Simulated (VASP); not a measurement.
Input of a VASP 6.6.1 run:

File INCAR:

```
  ALGO = Normal
  EDIFF = 1E-6
  ENCUT = 520
  GGA = RP
  ISIF = 2
  ISMEAR = -1
  LASPH = True
  LCHARG = True
  LELF = True
  LREAL = False
  LVHAR = True
  LWAVE = False
  NBANDS = 35
  NELM = 80
  PREC = Accurate
  SIGMA = 0.05
```

File KPOINTS:

```
k-points
0
Gamma
  10 10 3
```

Contents of POSCAR:

```
WS2
1.0
    3.1586570750      0.0000000000      0.0000000000
   -1.5793285375      2.7354772688      0.0000000000
    0.0000000000      0.0000000000     12.4161048547
W S
2 4
Direct
    0.6666666667      0.3333333333      0.7500000000
    0.3333333333      0.6666666667      0.2500000000
    0.6666666667      0.3333333333      0.3750000000
    0.3333333333      0.6666666667      0.8750000000
    0.6666666667      0.3333333333      0.1250000000
    0.3333333333      0.6666666667      0.6250000000
```

Potentials or basis: VASP PAW PBE potentials, release 64 (W_sv, S).

Run with:

```console
$ cat potpaw_PBE.64/W_sv/POTCAR potpaw_PBE.64/S/POTCAR > POTCAR
$ mpirun -np 1 vasp_std > vasp.out
```

(1) Predict the band gap on the k mesh.

(2) Estimate the largest force.

(3) Predict the pressure.

## Answers

(1) 1.17 eV (least direct gap 2.15 eV).

(2) 0.568 eV/Å.

(3) 8.4 GPa.

Caveat: the cell stands under pressure; the PAW data sets were made with another functional, which shifts forces and pressure a little; spin-orbit coupling is left out, which moves the levels of the heavy elements; this functional lacks dispersion, which binds layers or chains, so the pressure and a relaxed spacing across them are unreliable.

Time and hardware: the RPBE single point behind this (6 atoms in its input) took 79 s (wall time) on one MPI rank of Intel Xeon Platinum 8259CL (Skylake/Cascade Lake). The host was shared, so the time is rough.
